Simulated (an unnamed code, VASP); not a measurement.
**GaCu6Si: VASP beside the unnamed code**

```
Si Cu Ga
1.0
     5.24266   -0.07031    0.01181
    -0.05316    6.12220   -0.20828
     0.00798   -0.21096    6.22241
Si Cu Ga
2 12 2
Cartesian
  5.2045 5.6731 3.0889
  1.3182 4.1251 4.8984
  0.0503 0.0261 5.8986
  2.6248 -0.0158 5.9855
  5.2187 2.7249 0.1842
  1.2767 1.1741 1.7663
  2.5850 2.7521 0.1431
  2.5123 5.6848 3.2105
  3.9232 1.1212 1.7878
  -0.0057 3.2482 2.7730
  1.2545 4.8071 1.1179
  1.2733 1.6266 4.3211
  3.9139 4.7622 1.1441
  3.9270 4.1582 4.7456
  2.5891 3.1743 2.6269
  3.9024 1.5521 4.4274
```

Alike in both runs: functional PBE; k mesh 4 × 4 × 3; occupations gaussian, width 0.1 eV; no spin polarisation.

The unnamed code relaxed the structure, and its values are those at the end. VASP's run is a single point on that final structure, the one shown.

|  | VASP | unnamed code |
| --- | --- | --- |
| version | VASP 6.6.1 | unnamed code |
| potentials or method | VASP PAW PBE potentials, release 64 (Si, Cu, Ga_d) | scalar-relativistic, plane waves, PAW |
| plane-wave cutoff (eV) | 520 | 420 |
| valence electrons in the cell | 166 | 262 |

```csv
,VASP,unnamed code,unnamed code less VASP
gap on the k mesh at the Fermi level (eV),none,none,-
pressure (GPa),0.4,0.0,-0.45
rms of the force components (eV/Å),0.008,0.004,-0.0034
```

A gap of «none» marks a metal or a gap that the smearing closes. With one functional, cell and mesh, what is left measures potentials, basis and numerics. VASP's potentials hold 166 valence electrons a cell and the unnamed code's 262, so a difference there can come from the potentials and not from the codes.

How long it took:

- unnamed code: 219 s of wall time on 4 threads of an Intel Xeon Platinum 8488C (Sapphire Rapids), started by `dft run input.yaml --threads 4 --pin off --max-ram 9216MiB --backend cpu --events-out ev --progress --plain --runs-dir out`.

Each time is that of a single run on a shared host, so it is rough. The unnamed code's time covers its whole relaxation, of 7 steps. The unnamed code was a development build. These times show the scale of the cost.
